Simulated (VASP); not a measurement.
**GaSi12O24 (a cell with a defect): single point with PBEsol**

The system is GaSi12O24 (a cell with a defect).

```xyz
37
Lattice="-2.4583 4.2578 5.4070 4.9165 0.0000 5.4070 4.9165 8.5156 0.0000" Properties=species:S:1:pos:R:3 pbc="T T T"
Si   -0.3642    3.9744    7.8965
Si    2.9309   10.4864    4.3887
Si    0.7758    1.9247    0.7997
Si    1.7626    8.6632    7.9153
Si    0.8555    6.5559    4.6924
Si    2.8533    5.9786    0.4252
Si    4.6216    4.2638    8.3314
Si    3.0863    2.0473    4.3597
Si    3.4304    7.0713    6.6485
Si    6.9178    8.3226    7.7194
Si    5.2649    6.6839    4.5252
Si    0.5037    1.9675    6.1641
O     1.5071    2.3584    4.9843
O     3.7877   10.5575    5.6759
O     0.5354    4.9813    8.9325
O     1.4641    0.6102    1.2445
O     3.3362    3.3986    8.9251
O     5.4212    3.1357    7.5391
O     4.1707    7.6088    5.2531
O     2.0390    6.4124    5.9095
O     1.7993    9.7570    9.2478
O     3.3376    4.6814    1.2405
O     5.9757    7.7619    9.0311
O     7.8833    7.1920    7.0003
O    -0.5631    6.8838    5.2403
O     1.7462    5.9382   10.9910
O     0.6114    4.8230    4.3813
O     4.1824    5.4634    7.2321
O     3.3315    3.1417    3.0704
O     3.4477    8.5174    7.4750
O     1.4279   10.7536    4.7182
O     3.6745    9.9677   11.0088
O     2.9193    9.3443    3.1072
O     5.8203    8.9890    6.6763
O     6.0652    7.4370    3.3666
O     0.7461    2.9902    7.3053
Ga    3.3288    4.4972    5.2729
```

```json
{
 "Program": "VASP 6.6.1",
 "Task": "single point",
 "Functional": "PBEsol",
 "Potentials or basis": "VASP PAW PBE potentials, release 64 (Si, O, Ga_d)",
 "Cutoff": "520 eV",
 "k mesh": "1 × 1 × 1",
 "Occupations": "fermi-dirac, width 0.02 eV",
 "Spin": "collinear spin"
}
```

The pressure is 1.0 GPa and the largest force is 7.023 eV/Å. The net moment is 1.00 μB per cell. The site moments are Si +0.00, +0.01, +0.02, +0.09 (each value once); O +0.01, +0.00, +0.02, +0.05 (each value once); Ga +0.04 μB and the valence electrons inside the program's atomic spheres are Si 1.68, 1.65, 1.59, 1.60, 1.61, 1.63, 1.54, 1.53, 1.62 (each value once); O 5.18, 5.22, 5.25, 5.15, 5.14, 5.20, 5.12, 5.17, 5.26, 5.16, 5.02, 5.07, 5.08, 5.19, 5.31, 5.28 (each value once); Ga 11.57.

Forces in eV/Å, atoms in the order of the input:
```
Si   3.910  5.004 -0.879
Si   1.179  1.950 -6.643
Si  -1.591  4.733  1.434
Si   1.927 -0.476  1.915
Si   1.413 -2.805 -0.536
Si  -1.186  1.589  1.904
Si  -0.366 -0.502  2.201
Si  -1.050  1.527  1.243
Si   0.371 -1.650  0.205
Si  -1.015 -1.013  0.728
Si  -0.109 -1.452  0.128
Si  -0.688 -1.975 -2.216
O    1.902 -0.776 -1.500
O    3.310 -0.925  2.476
O   -1.276 -2.663 -1.923
O    0.622 -2.925  2.490
O    0.201 -0.247  0.683
O    1.557 -2.608 -3.001
O    0.568 -0.378  0.007
O    0.052  0.222 -0.208
O    0.500  0.005 -2.008
O   -0.290  0.529 -1.489
O    0.891 -0.765 -1.253
O   -1.174  0.256 -0.125
O   -3.326  1.116  1.308
O   -0.191  0.371 -1.238
O    0.056  2.076 -2.962
O   -0.843  1.596  0.237
O    1.020 -0.219  1.293
O   -3.115 -0.527  1.203
O   -2.963 -0.433  0.602
O    1.281  1.728 -1.992
O    1.585  1.848  1.804
O    1.226 -0.504  0.578
O   -3.132 -2.105  2.307
O    0.079  1.226  1.415
Ga  -1.338 -0.828  1.813
```

Stress tensor (GPa, compression positive):
```
 1.16 -0.92 -4.62
-0.92  0.74 -0.10
-4.62 -0.10  1.00
```

Levels at points of the mesh, in eV from the Fermi level:
Spin up:
| k point | band 100 | band 101 | band 102 | band 103 | band 104 | band 105 | band 106 | band 107 |
| --- | --- | --- | --- | --- | --- | --- | --- | --- |
| (0.00, 0.00, 0.00) | -4.33 | -4.03 | -3.16 | -0.13 | 1.01 | 1.11 | 1.49 | 1.99 |
Spin down:
```
           k point  band 100  band 101  band 102  band 103  band 104  band 105
(0.00, 0.00, 0.00)     -4.31     -4.02     -3.07      0.13      1.08      1.42
```

Run time: 6 min on 1 thread of Intel(R) Xeon(R) Processor (Emerald Rapids), with other jobs on the host, peak memory 0.68 GiB.

Caveat: the k points lie up to 0.94 Å⁻¹ apart, too coarse for converged energies, forces and pressures; the atoms stand as in a frame of molecular dynamics; the PAW data sets were made with another functional, which shifts forces and pressure a little.
